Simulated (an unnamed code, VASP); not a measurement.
## One calculation of CdSe, two programs

```
Cd Se
1.0
     0.00000    6.14054    6.14054
     6.14054    0.00000    6.14054
     6.14054    6.14054    0.00000
Cd Se
8 8
Direct
  0.00000 0.00000 0.00000
  0.00000 0.00000 0.50000
  0.00000 0.50000 0.00000
  0.00000 0.50000 0.50000
  0.50000 0.00000 0.00000
  0.50000 0.00000 0.50000
  0.50000 0.50000 0.00000
  0.50000 0.50000 0.50000
  0.37500 0.37500 0.37500
  0.37500 0.37500 0.87500
  0.37500 0.87500 0.37500
  0.37500 0.87500 0.87500
  0.87500 0.37500 0.37500
  0.87500 0.37500 0.87500
  0.87500 0.87500 0.37500
  0.87500 0.87500 0.87500
```

Alike in both runs: task electric field gradients; functional PBEsol; k mesh 3 × 3 × 3; no spin polarisation.

|  | VASP | unnamed code |
| --- | --- | --- |
| version | VASP 6.6.1 | unnamed code |
| potentials or method | VASP PAW PBE potentials, release 64 (Cd, Se) | plane-wave PAW, scalar-relativistic |
| plane-wave cutoff (eV) | 400 | 420 |
| occupations | gaussian, width 0.01 eV | fixed |
| valence electrons in the cell | 144 | 288 |

|  | VASP | unnamed code | unnamed code less VASP |
| --- | --- | --- | --- |
| gap on the k mesh at the Fermi level (eV) | 0.42 | 0.42 | -0.001 |

VASP's potentials were made for PBE, not for PBEsol, and the unnamed code warns of the same on its side. VASP's potentials hold 144 valence electrons a cell and the unnamed code's 288, so a difference there can come from the potentials and not from the codes.

Time and hardware:

|  | VASP | unnamed code |
| --- | --- | --- |
| wall time | not given | 53 s |
| run on | 1 core | 3 threads |
| processor | Intel Xeon 8259CL | Intel Xeon at 2.3 GHz |
| launch command | `mpirun -np 1 vasp_std > vasp.out` | `dft run input.yaml --threads 3 --pin off --max-ram 5120MiB --backend cpu --events-out ev --progress --plain --runs-dir out` |

Each run was timed once on a host shared with other jobs, which can slow it. A run may also have computed things that aren't shown. The unnamed code was a development build. These times show the scale of the cost.
